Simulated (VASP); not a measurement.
Wanted: the native input for a VASP 6.6.1 run.

```
Task                   : single point
Functional             : PBE
Potentials or basis    : VASP PAW PBE potentials, release 64 (Ni, Nb_sv, Zr_sv)
Cutoff                 : 520 eV
k mesh                 : 5 × 5 × 5
Occupations            : gaussian, width 0.1 eV
Spin                   : no spin polarisation
Dipole correction      : no
Further INCAR settings : LREAL = Auto; ALGO = Normal; EDIFF = 1e-06; NBANDS = 128
```

The structure of Zr3Nb6Ni11 lies in POSCAR:

```
Zr3Nb6Ni11
1.0
    6.6263790000     -0.0169510000     -0.3184430000
    0.0175630000      7.2389370000      0.4651890000
   -0.3177820000      0.4545470000      6.3037200000
Ni Nb Zr
11 6 3
Direct
    0.6746431636      0.9489208060      0.2646206407
    0.4414349110      0.5467584485      0.6615797963
    0.5229597863      0.2215157698      0.9475408383
    0.7631174945      0.0999874213      0.5877829243
    0.6143327802      0.5396031682      0.0287385254
    0.8553686914      0.0438489488      0.9483416549
    0.7429483738      0.6067674280      0.3911321994
    0.7216003106      0.7649267047      0.7090002175
    0.4275631612      0.9502400847      0.5302135797
    0.1265940002      0.4746117227      0.4091132377
    0.3765922573      0.7022195048      0.2832244287
    0.8264035169      0.4123833805      0.7606686061
    0.8581599414      0.2775360557      0.2370688472
    0.4702934794      0.8698748175      0.9296373952
    0.9499016595      0.7160619531      0.0786556527
    0.2380164773      0.4757228158      0.9913516080
    0.4967439073      0.3229649954      0.3857517961
    0.0862430936      0.7638872578      0.5956911627
    0.2044100721      0.0588529748      0.1778351171
    0.1698939032      0.1776734328      0.6753543099
```

These files were run (other wordings do the same):

INCAR

```
SYSTEM = Zr3Nb6Ni11
PREC     = Accurate       ! precision mode
ENCUT    = 520            ! plane-wave cutoff, eV
EDIFF    = 1E-6           ! SCF threshold, eV
ISMEAR   = 0              ! smearing method
SIGMA    = 0.1            ! smearing width, eV
LREAL    = Auto         
LASPH    = .TRUE.         ! aspherical terms in the spheres
NELM     = 100            ! most SCF steps
ALGO     = Normal         ! electronic algorithm
ISIF     = 2              ! what is computed and relaxed
LWAVE    = .FALSE.        ! write WAVECAR
LCHARG   = .FALSE.        ! write CHGCAR
GGA      = PE             ! functional
NBANDS   = 128            ! bands
LUSENCCL = .FALSE.
```

KPOINTS

```
Automatic mesh
0
G
  5 5 5
  0 0 0
```

Potentials or basis: VASP PAW PBE potentials, release 64 (Ni, Nb_sv, Zr_sv).

The run is started by

```bash
$ cat potpaw_PBE.64/Ni/POTCAR potpaw_PBE.64/Nb_sv/POTCAR potpaw_PBE.64/Zr_sv/POTCAR > POTCAR
$ mpirun -np 1 vasp_std > vasp.out
```

It gave:

The pressure is -0.4 GPa, the largest force is 0.241 eV/Å and the band gap on the k mesh is zero (bands 112 and 113 overlap by 0.15 eV).

Wall time 26 min on 1 × NVIDIA H100 80GB with 1 thread of AMD EPYC 7R13 Processor (Zen 3) (shared host), peak memory 2.4 GiB.
